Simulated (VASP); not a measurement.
A run of VASP 6.6.1 is set up as follows.

INCAR

```
SYSTEM = HfCl5
PREC     = Accurate       ! precision mode
ENCUT    = 600            ! plane-wave cutoff, eV
EDIFF    = 1E-7           ! SCF threshold, eV
ISMEAR   = 0              ! smearing method
SIGMA    = 0.1            ! smearing width, eV
LREAL    = .False.        ! projectors in reciprocal space
LASPH    = .True.         ! aspherical terms in the spheres
NELM     = 100            ! most SCF steps
ALGO     = Normal         ! electronic algorithm
ISIF     = 3              ! what is computed and relaxed
LWAVE    = .False.        ! write WAVECAR
LCHARG   = .False.        ! write CHGCAR
GGA      = PE             ! functional
IBRION   = 2              ! ionic algorithm
NSW      = 90             ! ionic steps
EDIFFG   = -0.04          ! ionic threshold
```

KPOINTS

```
regular mesh
0
Gamma
  3 3 3
  0 0 0
```

POSCAR

```
HfCl5
1.0
    3.2882904700      1.8984953900      4.4257213100
   -3.2882904700      1.8984953900      4.4257213100
    0.0000000000     -3.7969907800      4.4257213100
Hf Cl
1 5
Direct
    0.5000000000      0.5000000000      0.5000000000
    0.0000000000      0.0000000000      0.5000000000
    0.5000000000      0.0000000000      0.0000000000
    0.0000000000      0.5000000000      0.0000000000
    0.3239916700      0.3239916700      0.3239916700
    0.6760083300      0.6760083300      0.6760083300
```

Potentials or basis: VASP PAW PBE potentials, release 64 (Hf_pv, Cl).

Command:

```sh
$ cat potpaw_PBE.64/Hf_pv/POTCAR potpaw_PBE.64/Cl/POTCAR > POTCAR
$ mpirun -np 1 vasp_std > vasp.out
```

Problem. Predict the relaxed volume.

Solution. 30.86 Å³/atom.

Problem. What does it give for the band gap on the k mesh?

Solution. Zero (an odd number of electrons rules out a gap without spin polarisation).

Problem. Predict the relaxed cell.

Solution. a = 7.451 Å, b = 7.451 Å, c = 7.451 Å, α = 44.56°, β = 44.56°, γ = 44.56°.

Final structure:
```yaml
crystal:
  lattice:
    - [2.82459, 1.63078, 6.69876]
    - [-2.82459, 1.63078, 6.69876]
    - [0.00000, -3.26155, 6.69876]
  atoms:
    - { symbol: Hf, position: [0.50000, 0.50000, 0.50000] }
    - { symbol: Cl, position: [0.00000, 0.00000, 0.50000] }
    - { symbol: Cl, position: [0.50000, 0.00000, 0.00000] }
    - { symbol: Cl, position: [0.00000, 0.50000, 0.00000] }
    - { symbol: Cl, position: [0.38433, 0.38433, 0.38433] }
    - { symbol: Cl, position: [0.61567, 0.61567, 0.61567] }
```

Caveat: the k points lie up to 0.44 Å⁻¹ apart in the final cell, too coarse for converged energies and pressures of a metal; a cell axis changed by over 15 % at a fixed basis, so the end point is rough; spin-orbit coupling is left out, which moves the levels of the heavy elements; an odd number of electrons without spin polarisation forces a metal; a magnetic or distorted state may lie lower.

Cost: the PBE cell relaxation behind this (6 atoms in its input) took 31 min on one MPI rank of AMD EPYC 7R43 (Zen 3). The host was shared, so the time is rough.
